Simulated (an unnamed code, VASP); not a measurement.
## K in VASP and in the unnamed code

Contents of INCAR:

```
SYSTEM = K
PREC = Accurate
ENCUT = 600
EDIFF = 1E-6
ISMEAR = 0
SIGMA = 0.05
LREAL = .FALSE.
LASPH = .TRUE.
NELM = 100
ALGO = Fast
ISIF = 3
LWAVE = .FALSE.
LCHARG = .FALSE.
GGA = PE
IBRION = 2
NSW = 80
EDIFFG = -0.01
```

KPOINTS

```
Automatic mesh
0
G
  10 10 6
  0 0 0
```

File POSCAR:

```
K
1.0
    4.6590760777      0.0000000000      0.0000000000
   -2.3295380388      4.0348782414      0.0000000000
    0.0000000000      0.0000000000      7.6098242602
K
2
Direct
    0.3333333333      0.6666666667      0.7500000000
    0.6666666667      0.3333333333      0.2500000000
```

Input for the unnamed code:

```yaml
crystal:
  lattice:
    - [4.6590760777, 0.0, 0.0]
    - [-2.3295380388, 4.0348782414, 0.0]
    - [0.0, 0.0, 7.6098242602]
  atoms:
    - { symbol: K, position: [0.3333333333, 0.6666666667, 0.75] }
    - { symbol: K, position: [0.6666666667, 0.3333333333, 0.25] }
basis:
  ecutwfc: 420
  ecutrho_ratio: 4
kpoints:
  mp_grid: { grid: [10, 10, 6] }
hamiltonian:
  xc: pbe
scf:
  occupations: { method: gaussian, width: 0.05 }
output:
  forces: true
  stress: true
  eigenvalues: true
relax:
  f_tol: 0.01
  max_steps: 60
  cell: { stress_tol: 0.04 }
```

Alike in both runs: task relaxation of cell and atoms; functional PBE; k mesh 10 × 10 × 6; occupations gaussian, width 0.05 eV; no spin polarisation.

```csv
,VASP,unnamed code
version,VASP 6.6.1,unnamed code
potentials or method,"VASP PAW PBE potentials, release 64 (K_sv)","scalar-relativistic, plane waves, PAW"
plane-wave cutoff (eV),600,420
valence electrons in the cell,18,18
```

VASP gave:

| Property | Result |
| --- | --- |
| gap on the k mesh at the Fermi level, each at its own relaxed structure (eV) | none |
| relaxed volume (Å³/atom) | 74.08 |
| relaxed length of the cell vector where the two differ most in proportion (Å) | 7.611 |

Q: Estimate the unnamed code's values.

A: gap on the k mesh at the Fermi level, each at its own relaxed structure (eV): none; relaxed volume (Å³/atom): 73.99; relaxed length of the cell vector where the two differ most in proportion (Å): 7.629.

A gap of «none» marks a metal or a gap that the smearing closes.
